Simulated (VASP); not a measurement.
# Zr (Im-3m) in VASP: settings compared, part 2 of 3

VASP 6.6.1.

**3. Electric field gradients, PBEsol**

The input, INCAR:

```
SYSTEM = Zr
PREC = Accurate
ENCUT = 520
EDIFF = 1E-8
ISMEAR = -1
SIGMA = 0.05
LREAL = .False.
LASPH = .True.
NELM = 100
ALGO = Normal
ISIF = 2
LWAVE = .False.
LCHARG = .False.
GGA = PS
LEFG = .True.
NBANDS = 12
```

The input, KPOINTS:

```
regular mesh
0
Gamma
  16 16 16
  0 0 0
```

The input, POSCAR:

```
Zr
1.0
   -1.7874363926      1.7874363926      1.7874363926
    1.7874363926     -1.7874363926      1.7874363926
    1.7874363926      1.7874363926     -1.7874363926
Zr
1
Direct
    0.0000000000      0.0000000000      0.0000000000
```

Potentials or basis: VASP PAW PBE potentials, release 64 (Zr_sv).

Launch:

```
$ cat potpaw_PBE.64/Zr_sv/POTCAR > POTCAR
$ mpirun -np 1 vasp_std > vasp.out
```

OUTCAR:

```text
SYSTEM = Zr
   PREC = Accurate
   ENCUT = 520
   EDIFF = 1E-8
   ISMEAR = -1
   LREAL = .False.
   LASPH = .True.
   NELM = 100
   ISIF = 2
   GGA = PS

 ion  position               nearest neighbor table
   1  0.000  0.000  0.000-

  LATTYP: Found a body centered cubic cell.
 ALAT       =     3.5748727852

  Lattice vectors:

 A1 = (  -1.7874363926,   1.7874363926,   1.7874363926)
 A2 = (   1.7874363926,  -1.7874363926,   1.7874363926)
 A3 = (   1.7874363926,   1.7874363926,  -1.7874363926)

Analysis of symmetry for initial positions (statically):
=====================================================================
 Subroutine PRICEL returns:
 Original cell was already a primitive cell.

 Routine SETGRP: Setting up the symmetry group for a
 body centered cubic supercell.

 Subroutine GETGRP returns: Found 48 space group operations
 (whereof 48 operations were pure point group operations)
 out of a pool of 48 trial point group operations.

The static configuration has the point symmetry O_h .

Analysis of symmetry for dynamics (positions and initial velocities):
=====================================================================
 Subroutine PRICEL returns:
 Original cell was already a primitive cell.

 Routine SETGRP: Setting up the symmetry group for a
 body centered cubic supercell.

 Subroutine GETGRP returns: Found 48 space group operations
 (whereof 48 operations were pure point group operations)
 out of a pool of 48 trial point group operations.

The dynamic configuration has the point symmetry O_h .

 Subroutine INISYM returns: Found 48 space group operations
 (whereof 48 operations are pure point group operations),
 and found     1 'primitive' translations

----------------------------------------------------------------------------------------

                                     Primitive cell

  volume of cell :      22.8429

  direct lattice vectors                    reciprocal lattice vectors
    -1.787436393  1.787436393  1.787436393     0.000000000  0.279730234  0.279730234
     1.787436393 -1.787436393  1.787436393     0.279730234  0.000000000  0.279730234
     1.787436393  1.787436393 -1.787436393     0.279730234  0.279730234  0.000000000

  length of vectors
     3.095930647  3.095930647  3.095930647     0.395598290  0.395598290  0.395598290

  position of ions in fractional coordinates (direct lattice)
     0.000000000  0.000000000  0.000000000

  ion indices of the primitive-cell ions
   primitive index   ion index
                 1           1

----------------------------------------------------------------------------------------

 KPOINTS: regular mesh

Automatic generation of k-mesh.
 Grid dimensions read from file:
 generate k-points for:   16   16   16

 Generating k-lattice:

  Cartesian coordinates                     Fractional coordinates (reciprocal lattice)
     0.000000000  0.017483140  0.017483140     0.062500000  0.000000000  0.000000000
[... 71 lines left out ...]
   NUPDOWN=      -1.0000    fix difference up-down
   EMIN   =  10.00;   EMAX   =-10.00  energy-range for DOS
   EFERMI =   0.00;   METHOD = LEGACY
   ISMEAR =    -1;   SIGMA  =   0.05  broadening in eV -4-tet -1-fermi 0-gaus
   EFERMI_NEDOS =   21; number of points for ismear=-14 and -15
   IALGO  =     38    algorithm
   IMIX   =      4    mixing-type and parameters
     AMIX     =   0.40;   BMIX     =  1.00
     AMIX_MAG =   1.60;   BMIX_MAG =  1.00
  volume/ion in A,a.u.               =      22.84       154.15
  Fermi-wavevector in a.u.,A,eV,Ry     =   1.320945  2.496224 23.740738  1.744895
  Thomas-Fermi vector in A             =   2.450734
   LORBIT       =      0    0 simple, 1 ext, 2 COOP (PROOUT), +10 PAW based schemes
   GGA     = PS    functional components
   LHFCALC =     F    Hartree Fock is set to
   AEXX    =    0.0000 exact exchange contribution
   IVDW    =     0    specifies the selected vdW correction
   LEPSILON=     F    determine dielectric tensor
   LRPA    =     F    only Hartree local field effects (RPA)
 non-spin polarized calculation
  energy-cutoff  :      520.00
  volume of cell :       22.84
 maximum number of plane-waves:       630
   NGX = 11   NGY = 11   NGZ = 11

 number of electron      12.0000000 magnetization

 Free energy of the ion-electron system (eV)
  ---------------------------------------------------
  ext. energy  EPLUGINS =         0.00000000
  ---------------------------------------------------
  free energy    TOTEN  =        -9.00996737 eV

  energy without entropy =       -8.99437149  energy(sigma->0) =       -9.00216943

 E-fermi :   8.7837     XC(G=0): -11.2845

 val. band max:        8.7569491408   @ k =  -0.4375  -0.4375   0.1250
 cond. band min:       8.7866726005   @ k =  -0.3750  -0.4375   0.0625
 fundamental gap:      0.0297234597
 Fermi energy:         8.7836553923

 k-point     1 :       0.0000    0.0000    0.0000
  band No.  band energies     occupation
      1     -39.5627      2.00000
      2     -17.0676      2.00000
      3     -17.0676      2.00000
      4     -17.0676      2.00000
      5       3.3758      2.00000
      6       9.9164      0.00000
      7       9.9164      0.00000
      8       9.9164      0.00000
      9      12.4547      0.00000
     10      12.4547      0.00000
     11      21.2452      0.00000
     12      21.2452      0.00000
[... 331 lines left out ...]
 k-point    24 :       0.2500    0.1875    0.0000
  band No.  band energies     occupation
      1     -39.4167      2.00000
      2     -17.8802      2.00000
      3     -17.4017      2.00000
      4     -17.1568      2.00000
      5       6.5673      2.00000
      6       8.2654      1.99994
      7       8.8160      0.68755
      8      11.9363      0.00000
      9      13.1382      0.00000
     10      14.5564      0.00000
     11      20.0317      0.00000
     12      21.6678      0.00000

 [... further k-points ...]

------------------------ aborting loop because EDIFF is reached ----------------------------------------

  FORCE on cell =-STRESS in cart. coord.  units (eV):
  Direction    XX          YY          ZZ          XY          YZ          ZX
  --------------------------------------------------------------------------------------
  -------------------------------------------------------------------------------------
  Total       -0.5484901     -0.5484901     -0.5484901      0.0000000     -0.0000000      0.0000000
  in kB      -38.4704823    -38.4704823    -38.4704823      0.0000000     -0.0000000      0.0000000
  external PRESSURE =     -38.4704823 kB  Pullay stress =       0.0000000 kB

 VOLUME and BASIS-vectors are now :
 -----------------------------------------------------------------------------
  energy-cutoff  :      520.00
  volume of cell :       22.84
      direct lattice vectors                 reciprocal lattice vectors
    -1.787436393  1.787436393  1.787436393     0.000000000  0.279730234  0.279730234
     1.787436393 -1.787436393  1.787436393     0.279730234  0.000000000  0.279730234
     1.787436393  1.787436393 -1.787436393     0.279730234  0.279730234  0.000000000

 POSITION                                       TOTAL-FORCE (eV/Angst)
 -----------------------------------------------------------------------------------
      0.00000      0.00000      0.00000        -0.000000      0.000000     -0.000000
 -----------------------------------------------------------------------------------
    total drift:                                0.000000      0.000000     -0.000000

  FREE ENERGIE OF THE ION-ELECTRON SYSTEM (eV)
  ---------------------------------------------------
  free  energy   TOTEN  =        -9.0099673739 eV

  energy  without entropy=       -8.9943714860  energy(sigma->0) =       -9.00216943

 Electric field gradients (V/A^2)
---------------------------------------------------------------------
 ion       V_xx      V_yy      V_zz      V_xy      V_xz      V_yz
---------------------------------------------------------------------
   1      -0.000     0.000     0.000    -0.000    -0.000    -0.000
---------------------------------------------------------------------

 Electric field gradients after diagonalization (V/A^2)
 (convention: |V_zz| > |V_xx| > |V_yy|)
----------------------------------------------------------------------
 ion       V_xx      V_yy      V_zz     asymmetry (V_yy - V_xx)/ V_zz
----------------------------------------------------------------------
   1       0.000     0.000    -0.000       0.000
----------------------------------------------------------------------

           NMR quadrupolar parameters

 Cq : quadrupolar parameter    Cq=e*Q*V_zz/h
 eta: asymmetry parameters     (V_yy - V_xx)/ V_zz
 Q  : nuclear electric quadrupole moment in mb (millibarn)
----------------------------------------------------------------------
 ion       Cq(MHz)       eta       Q (mb)
----------------------------------------------------------------------
   1      -0.000       0.000       1.000
----------------------------------------------------------------------
```

Wall time 22 s (1 thread of Intel Xeon Platinum 8488C (Sapphire Rapids), shared host); peak memory 0.16 GiB.

What came out:

```yaml
Free_energy: -9.0100 eV
Pressure: -3.8 GPa
Band_gap_on_the_k_mesh: zero (band 6 reaches 9.92 eV, above the bottom of band 7 at 8.04 eV)
```

Caveat: without QUAD_EFG the Cq values of the log hold for a quadrupole moment of 1 mb, not for the nuclei; the PAW data sets were made with another functional, which shifts forces and pressure a little.

**4. Electric field gradients, r2SCAN**

POSCAR is that of step 3.

The input, INCAR.step1:

```
PREC = Accurate ; ENCUT = 520
ISMEAR = -1 ; SIGMA = 0.05
LREAL = F ; LASPH = T
NELM = 60 ; NBANDS = 12
GGA = PE ; ALGO = Normal
EDIFF = 1E-4 ; LWAVE = T
LCHARG = F
```

The input, INCAR.step2:

```
PREC = Accurate ; ENCUT = 520
EDIFF = 1E-8 ; ISMEAR = -1
SIGMA = 0.05 ; LREAL = F
LASPH = T ; NELM = 60
ALGO = Normal ; ISIF = 2
LWAVE = F ; LCHARG = F
METAGGA = R2SCAN ; LMIXTAU = T
LEFG = T ; NBANDS = 12
ISTART = 1
```

The input, KPOINTS:

```
Automatic mesh
0
Gamma
  16 16 16
```

Potentials or basis: VASP PAW PBE potentials, release 64 (Zr_sv).

Launch:

```
$ cat potpaw_PBE.64/Zr_sv/POTCAR > POTCAR
$ cp INCAR.step1 INCAR
$ mpirun -np 1 vasp_std > vasp.out
$ cp INCAR.step2 INCAR
$ mpirun -np 1 vasp_std > vasp.out
```

OUTCAR:

```text
PREC = Accurate
   ENCUT = 520
   EDIFF = 1E-8
   ISMEAR = -1
   LREAL = F
   LASPH = T
   NELM = 60
   ISIF = 2
   METAGGA = R2SCAN
   ISTART = 1

 ion  position               nearest neighbor table
   1  0.000  0.000  0.000-

  LATTYP: Found a body centered cubic cell.
 ALAT       =     3.5748727852

  Lattice vectors:

[... 565 lines left out ...]
      0.00000      0.00000      0.00000         0.000000      0.000000     -0.000000
 -----------------------------------------------------------------------------------
    total drift:                                0.000000      0.000000     -0.000000

  FREE ENERGIE OF THE ION-ELECTRON SYSTEM (eV)
  ---------------------------------------------------
  free  energy   TOTEN  =       -22.6381309426 eV

  energy  without entropy=      -22.6236314832  energy(sigma->0) =      -22.63088121

 Electric field gradients (V/A^2)
---------------------------------------------------------------------
 ion       V_xx      V_yy      V_zz      V_xy      V_xz      V_yz
---------------------------------------------------------------------
   1      -0.000    -0.000    -0.000    -0.000    -0.000    -0.000
---------------------------------------------------------------------

 Electric field gradients after diagonalization (V/A^2)
 (convention: |V_zz| > |V_xx| > |V_yy|)
----------------------------------------------------------------------
 ion       V_xx      V_yy      V_zz     asymmetry (V_yy - V_xx)/ V_zz
----------------------------------------------------------------------
   1       0.000     0.000    -0.000       0.000
----------------------------------------------------------------------

           NMR quadrupolar parameters

 Cq : quadrupolar parameter    Cq=e*Q*V_zz/h
 eta: asymmetry parameters     (V_yy - V_xx)/ V_zz
 Q  : nuclear electric quadrupole moment in mb (millibarn)
----------------------------------------------------------------------
 ion       Cq(MHz)       eta       Q (mb)
----------------------------------------------------------------------
   1      -0.000       0.000       1.000
----------------------------------------------------------------------
```

OUTCAR.step1:

```text
PREC = Accurate
   ENCUT = 520
   ISMEAR = -1
   LREAL = F
   LASPH = T
   NELM = 60
[... 573 lines left out ...]

 POSITION                                       TOTAL-FORCE (eV/Angst)
 -----------------------------------------------------------------------------------
      0.00000      0.00000      0.00000         0.000000     -0.000000      0.000000
 -----------------------------------------------------------------------------------
    total drift:                                0.000000      0.000000      0.000000

  FREE ENERGIE OF THE ION-ELECTRON SYSTEM (eV)
  ---------------------------------------------------
  free  energy   TOTEN  =        -8.4434202596 eV

  energy  without entropy=       -8.4277390673  energy(sigma->0) =       -8.43557966
```

Wall time 2 min (1 thread of Intel Xeon Platinum 8488C (Sapphire Rapids), shared host); peak memory 0.16 GiB.

Results:

| Quantity | Value |
| --- | --- |
| Free energy | -22.6381 eV |
| Pressure | 0.6 GPa |
| Band gap on the k mesh | zero (band 6 reaches 10.27 eV, above the bottom of band 7 at 8.18 eV) |

Caveat: without QUAD_EFG the Cq values of the log hold for a quadrupole moment of 1 mb, not for the nuclei; the PAW data sets were made with another functional, which shifts forces and pressure a little.

(Continued in part 3 of 3.)
